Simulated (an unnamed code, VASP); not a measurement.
Two plane-wave programs on Cu16H2O

```
Cu O H
1.0
     5.10531    0.00000    0.00000
     0.00000    5.10531    0.00000
     0.00000    0.00000   21.91500
Cu O H
16 1 2
Direct
  0.25000 0.25000 0.11408
  0.75000 0.25000 0.11408
  0.25000 0.75000 0.11408
  0.75000 0.75000 0.11408
  0.00000 0.00000 0.19644
  0.50000 0.00000 0.19644
  0.00000 0.50000 0.19644
  0.50000 0.50000 0.19644
  0.25167 0.24843 0.27769
  0.74805 0.24851 0.27766
  0.25166 0.75160 0.27769
  0.74804 0.75153 0.27765
  0.99806 0.00002 0.35555
  0.50315 0.99996 0.36086
  0.00065 0.50005 0.35672
  0.50025 0.50006 0.35606
  0.41364 0.00157 0.46384
  0.29619 0.15277 0.46230
  0.29450 0.85170 0.46263
```

Alike in both runs: task single point; functional PBE; dispersion D3(BJ); k mesh 2 × 2 × 1; occupations methfessel-paxton of order 1, width 0.1 eV; no spin polarisation.

|  | VASP | unnamed code |
| --- | --- | --- |
| version | VASP 6.6.1 | unnamed code |
| potentials or method | VASP PAW PBE potentials, release 64 (Cu, O, H) | scalar-relativistic, plane waves, PAW |
| plane-wave cutoff (eV) | 520 | 420 |
| valence electrons in the cell | 184 | 312 |

```tsv
	VASP	unnamed code	unnamed code less VASP
rms of the force components (eV/Å)	0.112	0.116	+0.0045
```

Atom by atom the forces differ by 0.027 eV/Å (rms over components). VASP's potentials hold 184 valence electrons a cell and the unnamed code's 312, so a difference there can come from the potentials and not from the codes.

The k mesh is coarse, so the values compare programs but aren't converged.

Cost of the runs:

- unnamed code: 19 s of wall time on 4 threads of an Intel Xeon at 2.5 GHz (Skylake/Cascade Lake), started by `dft run input.yaml --threads 4 --pin off --max-ram 8192MiB --backend cpu --events-out ev --progress --plain --runs-dir out`.

Each time is that of a single run on a shared host, so it is rough. A run may also have computed things that aren't shown. The unnamed code was a development build.
